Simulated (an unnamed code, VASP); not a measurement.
## SiW6 in VASP and in the unnamed code

INCAR

```
SYSTEM = SiW6
  PREC = Accurate
  ENCUT = 520
  EDIFF = 1E-6
  ISMEAR = 0
  SIGMA = 0.1
  LREAL = .False.
  LASPH = .True.
  NELM = 100
  ALGO = Normal
  ISIF = 2
  LWAVE = .False.
  LCHARG = .True.
  LDIPOL = .True.
  IDIPOL = 3
  DIPOL = 0.5 0.5 0.320
  GGA = PE
  IVDW = 12
  LELF = .True.
  LVHAR = .True.
  LVACPOTAV = .True.
  NBANDS = 53
```

File KPOINTS:

```
regular mesh
0
Gamma
  6 6 1
  0 0 0
```

POSCAR

```
SiW6
1.0
    4.4682526324      0.0000000000      0.0000000000
   -2.2341263162      3.8696202902      0.0000000000
    0.0000000000      0.0000000000     21.7259061349
W Si
6 1
Direct
    0.6666666667      0.3333333333      0.1841119986
    0.3333333333      0.6666666667      0.2260931360
    0.0000000000      0.0000000000      0.2680742733
    0.6666666667      0.3333333333      0.3070897866
    0.3333333333      0.6666666667      0.3466976876
    0.0000000000      0.0000000000      0.3832248047
    0.4444444444      0.8888888889      0.5259116036
```

Input for the unnamed code:

```yaml
crystal:
  lattice:
    - [4.4682526324, 0.0, 0.0]
    - [-2.2341263162, 3.8696202902, 0.0]
    - [0.0, 0.0, 21.7259061349]
  atoms:
    - { symbol: W, position: [0.6666666667, 0.3333333333, 0.1841119986] }
    - { symbol: W, position: [0.3333333333, 0.6666666667, 0.226093136] }
    - { symbol: W, position: [0.0, 0.0, 0.2680742733] }
    - { symbol: W, position: [0.6666666667, 0.3333333333, 0.3070897866] }
    - { symbol: W, position: [0.3333333333, 0.6666666667, 0.3466976876] }
    - { symbol: W, position: [0.0, 0.0, 0.3832248047] }
    - { symbol: Si, position: [0.4444444444, 0.8888888889, 0.5259116036] }
basis:
  ecutwfc: 420
kpoints:
  mp_grid: { grid: [6, 6, 1] }
hamiltonian:
  xc: pbe
  pseudopotentials: { kind: paw, paw: { folder: soft_1 } }
  dispersion: d3bj
scf:
  occupations: { method: gaussian, width: 0.1 }
output:
  forces: true
  eigenvalues: true
efield:
  axis: 3
  dipole_correction: true
  ramp_width: 0.04
```

Alike in both runs: task single point; functional PBE; dispersion D3(BJ); k mesh 6 × 6 × 1; occupations gaussian, width 0.1 eV; no spin polarisation.

```csv
,VASP,unnamed code
version,VASP 6.6.1,unnamed code
potentials or method,"VASP PAW PBE potentials, release 64 (W_sv, Si)","scalar-relativistic, plane waves, PAW"
plane-wave cutoff (eV),520,420
valence electrons in the cell,88,88
```

```tsv
	VASP	unnamed code	unnamed code less VASP
gap on the k mesh at the Fermi level (eV)	none	none	-
rms of the force components (eV/Å)	1.304	1.293	-0.0111
work function, face that differs most (eV)	4.51	4.51	-0.001
```

Atom by atom the forces differ by 0.021 eV/Å (rms over components). A gap of «none» marks a metal or a gap that the smearing closes. The unnamed code's warnings: dispersion switch in reach, vacuum below fermi.

Spin-orbit coupling is off throughout.

Cost of the runs:

- unnamed code: 107 s of wall time on 1 thread of an Arm Neoverse N1, started by `dft run input.yaml --threads 1 --pin off --max-ram 3072MiB --backend cpu --events-out ev --progress --plain --runs-dir out`.

Each time is that of a single run on a host shared with other jobs, which can slow it. A time includes anything else that the run computed. The unnamed code was a development build. These times show the scale of the cost.
